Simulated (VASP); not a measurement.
# BN in VASP: relaxation of the atoms with PBE+D3(BJ)

Aim: the relaxation of the atoms of BN with PBE+D3(BJ).

All numbers are computed with VASP 6.6.1; they aren't measurements. Logs are shortened: lines on timing, memory, paths and dates and some standing lists are left out, and cuts for length are marked.

**1. The cell of the first run**

The cell holds a slab with vacuum, 4 atoms: a = 2.509 Å, b = 2.509 Å, c = 32.600 Å, α = 90.00°, β = 90.00°, γ = 60.00°.

**2. Relaxation of the atoms, PBE+D3(BJ)**

Input file INCAR:

```
SYSTEM = BN
PREC = Accurate
ENCUT = 520
EDIFF = 1E-6
ISMEAR = 0
SIGMA = 0.02
LREAL = .FALSE.
LASPH = .TRUE.
NELM = 100
ALGO = Normal
ISIF = 2
LWAVE = .FALSE.
LCHARG = .FALSE.
LDIPOL = .TRUE.
IDIPOL = 3
DIPOL = 0.5 0.5 0.500
GGA = PE
IVDW = 12
IBRION = 2
NSW = 70
EDIFFG = -0.01
```

Input file KPOINTS:

```
regular mesh
0
G
  10 10 1
  0 0 0
```

Input file POSCAR:

```
BN
1.0
    2.5087542034      0.0014369843      0.0000000000
    1.2531178291      2.1733719020      0.0000000000
    0.0000000000      0.0000000000     32.6000000000
B N
2 2
Selective dynamics
Direct
    0.4999824924      0.4999824924      0.4493865031  F F T
    0.8333158257      0.8333158257      0.5506134969  F F T
    0.8333175176      0.8333175176      0.4493865031  T T T
    0.1666508510      0.1666508510      0.5506134969  T T T
```

Potentials or basis: VASP PAW PBE potentials, release 64 (B, N).

Started as:

```bash
> cat potpaw_PBE.64/B/POTCAR potpaw_PBE.64/N/POTCAR > POTCAR
> mpirun -np 1 vasp_std > vasp.out
```

OUTCAR:

```text
SYSTEM = BN
   PREC = Accurate
   ENCUT = 520
   EDIFF = 1E-6
   ISMEAR = 0
   LREAL = .FALSE.
   LASPH = .TRUE.
   NELM = 100
   ISIF = 2
   GGA = PE
   IVDW = 12
   IBRION = 2
   NSW = 70
   EDIFFG = -0.01
 IVDW          = 12

 ion  position               nearest neighbor table
   1  0.500  0.500  0.449-   3 1.45   3 1.45   3 1.45
   2  0.833  0.833  0.551-   4 1.45   4 1.45   4 1.45
   3  0.833  0.833  0.449-   1 1.45   1 1.45   1 1.45
   4  0.167  0.167  0.551-   2 1.45   2 1.45   2 1.45

  LATTYP: Found a hexagonal cell.
 ALAT       =     2.5087546149
 C/A-ratio  =    12.9944952790

  Lattice vectors:

 A1 = (  -1.2531178291,  -2.1733719020,   0.0000000000)
 A2 = (   2.5087542034,   0.0014369843,   0.0000000000)
 A3 = (   0.0000000000,   0.0000000000,  32.6000000000)

Analysis of symmetry for initial positions (statically):
=====================================================================
 Subroutine PRICEL returns:
 Original cell was already a primitive cell.

 Routine SETGRP: Setting up the symmetry group for a
 hexagonal supercell.

 Subroutine GETGRP returns: Found  6 space group operations
 (whereof  2 operations were pure point group operations)
 out of a pool of 24 trial point group operations.

The static configuration has the point symmetry C_1h.
 The point group associated with its full space group is C_3v.

Analysis of symmetry for dynamics (positions and initial velocities):
=====================================================================
 Subroutine PRICEL returns:
 Original cell was already a primitive cell.

 Routine SETGRP: Setting up the symmetry group for a
 hexagonal supercell.

 Subroutine GETGRP returns: Found  6 space group operations
 (whereof  2 operations were pure point group operations)
 out of a pool of 24 trial point group operations.

The dynamic configuration has the point symmetry C_1h.
 The point group associated with its full space group is C_3v.

Analysis of constrained symmetry for selective dynamics:
=====================================================================
 Subroutine PRICEL returns:
 Original cell was already a primitive cell.

 Routine SETGRP: Setting up the symmetry group for a
 hexagonal supercell.

 Subroutine GETGRP returns: Found  6 space group operations
 (whereof  2 operations were pure point group operations)
[... 105 lines left out ...]
   TEBEG  =    0.0;   TEEND  =   0.0 temperature during run
   PSTRESS=    0.0 pullay stress
   NELECT =      16.0000    total number of electrons
   NUPDOWN=      -1.0000    fix difference up-down
   EMIN   =  10.00;   EMAX   =-10.00  energy-range for DOS
   EFERMI =   0.00;   METHOD = LEGACY
   ISMEAR =     0;   SIGMA  =   0.02  broadening in eV -4-tet -1-fermi 0-gaus
   EFERMI_NEDOS =   21; number of points for ismear=-14 and -15
   IALGO  =     38    algorithm
   IMIX   =      4    mixing-type and parameters
     AMIX     =   0.40;   BMIX     =  1.00
     AMIX_MAG =   1.60;   BMIX_MAG =  1.00
  volume/ion in A,a.u.               =      44.42       299.78
  Fermi-wavevector in a.u.,A,eV,Ry     =   0.733769  1.386622  7.325608  0.538417
  Thomas-Fermi vector in A             =   1.826559
   LORBIT       =      0    0 simple, 1 ext, 2 COOP (PROOUT), +10 PAW based schemes
   GGA     = PE    functional components
   LHFCALC =     F    Hartree Fock is set to
   AEXX    =    0.0000 exact exchange contribution
   IVDW    =    12    specifies the selected vdW correction
   LEPSILON=     F    determine dielectric tensor
   LRPA    =     F    only Hartree local field effects (RPA)
 conjugate gradient relaxation of ions
 non-spin polarized calculation
 Gauss-broadening in eV      SIGMA  =   0.02
  energy-cutoff  :      520.00
  volume of cell :      177.69
 maximum number of plane-waves:      4825
   NGX =  9   NGY =  9   NGZ =121

 dipolmoment           0.000000      0.000000     -0.000000 electrons x Angstroem

--------------------------------------- Ionic step        1  -------------------------------------------

 number of electron      16.0000002 magnetization

 Free energy of the ion-electron system (eV)
  ---------------------------------------------------
  ext. energy  EPLUGINS =         0.00000000
  ---------------------------------------------------
  free energy    TOTEN  =       -35.17664779 eV

  energy without entropy =      -35.17664779  energy(sigma->0) =      -35.17664779

------------------------ aborting loop because EDIFF is reached ----------------------------------------

 Edisp (eV)   -0.42597

 E8    (eV) :    -0.1316
[... 75 lines left out ...]
--------------------------------------- Ionic step        3  -------------------------------------------

 number of electron      16.0000003 magnetization

 dipolmoment           0.000000      0.000000      0.003778 electrons x Angstroem

 Free energy of the ion-electron system (eV)
  ---------------------------------------------------
  ext. energy  EPLUGINS =         0.00000000
  ---------------------------------------------------
  free energy    TOTEN  =       -35.17671167 eV

  energy without entropy =      -35.17671167  energy(sigma->0) =      -35.17671167

 E-fermi :  -4.1520     XC(G=0):  -2.3447

 val. band max:       -4.2508087326   @ k =  -0.4000   0.3000   0.0000
 cond. band min:       0.3273665791   @ k =   0.5000  -0.0000   0.0000
 fundamental gap:      4.5781753117
 Fermi energy:        -4.1520261250

 k-point     1 :       0.0000    0.0000    0.0000
  band No.  band energies     occupation
      1     -21.9228      2.00000
      2     -21.7296      2.00000
      3      -9.9373      2.00000
      4      -8.8587      2.00000
      5      -5.5915      2.00000
      6      -5.5913      2.00000
      7      -5.4707      2.00000
      8      -5.4705      2.00000
      9       0.6313      0.00000
     10       1.1307      0.00000
     11       1.6204      0.00000
     12       1.8734      0.00000
[... 183 lines left out ...]
      1     -18.3493      2.00000
      2     -18.2256      2.00000
      3     -12.2125      2.00000
      4     -12.0948      2.00000
      5     -11.0721      2.00000
      6     -10.9515      2.00000
      7      -4.5377      2.00000
      8      -4.2508      2.00000
      9       0.5325      0.00000
     10       0.7128      0.00000
     11       7.9073      0.00000
     12       8.2526      0.00000

------------------------ aborting loop because EDIFF is reached ----------------------------------------

 vacuum level on the upper side and lower side of the slab       (xc-potential included)         0.053        -0.070

 Edisp (eV)   -0.42594

 E8    (eV) :    -0.1316

  FORCE on cell =-STRESS in cart. coord.  units (eV):
  Direction    XX          YY          ZZ          XY          YZ          ZX
  --------------------------------------------------------------------------------------
  -------------------------------------------------------------------------------------
  Total      -0.07527    -0.07527     0.00450     0.00000     0.00000     0.00000
  in kB      -0.67870    -0.67870     0.04058     0.00000     0.00000     0.00000
  external pressure =       -0.44 kB  Pullay stress =        0.00 kB
[... 19 lines left out ...]
  FREE ENERGIE OF THE ION-ELECTRON SYSTEM (eV)
  ---------------------------------------------------
  free  energy   TOTEN  =       -35.6026515458 eV

  energy  without entropy=      -35.6026515458  energy(sigma->0) =      -35.60265155

 reached required accuracy - stopping structural energy minimisation

 vacuum level on the upper side and lower side of the slab         1.706         1.580
```

CONTCAR:

```text
BN
   1.00000000000000
     2.5087542034000001    0.0014369843000000    0.0000000000000000
     1.2531178291000000    2.1733719020000000    0.0000000000000000
     0.0000000000000000    0.0000000000000000   32.6000000000000014
  B               N
     2     2
Selective dynamics
Direct
     0.4999824924000009    0.4999824924000009    0.4493955392006225   F   F   T
     0.8333158256999980    0.8333158256999980    0.5505916808439150   F   F   T
     0.8333175176000012    0.8333175176000012    0.4493620765102077   T   T   T
     0.1666508510000000    0.1666508510000000    0.5506507034452549   T   T   T

  0.00000000E+00  0.00000000E+00  0.00000000E+00
  0.00000000E+00  0.00000000E+00  0.00000000E+00
  0.00000000E+00  0.00000000E+00  0.00000000E+00
  0.00000000E+00  0.00000000E+00  0.00000000E+00
```

Wall time 2.1 min (1 thread of Intel Xeon 8259CL, shared host); peak memory 0.32 GiB.

Results:

```yaml
Free_energy: -35.6027 eV
Energy_gained_by_relaxing: 0.0 meV/atom
Ionic_steps: 3
Band_gap_on_the_k_mesh: 4.58 eV (least direct gap 4.78 eV)
Dispersion_energy_per_atom: -0.106 eV
```

Final structure:
```
CELL_PARAMETERS angstrom
2.50875 0.00144 0.00000
1.25312 2.17337 0.00000
0.00000 0.00000 32.60000
ATOMIC_POSITIONS crystal
B 0.49998 0.49998 0.44940
B 0.83332 0.83332 0.55059
N 0.83332 0.83332 0.44936
N 0.16665 0.16665 0.55065
```

Levels at points of the mesh, in eV from the valence-band top:
```csv
k point,band 6,band 7,band 8,band 9,band 10,band 11
"(0.00, 0.00, 0.00)",-1.34,-1.22,-1.22,4.88,5.38,5.87
"(0.50, 0.00, 0.00)",-4.00,-1.03,-0.69,4.58,5.16,9.74
```
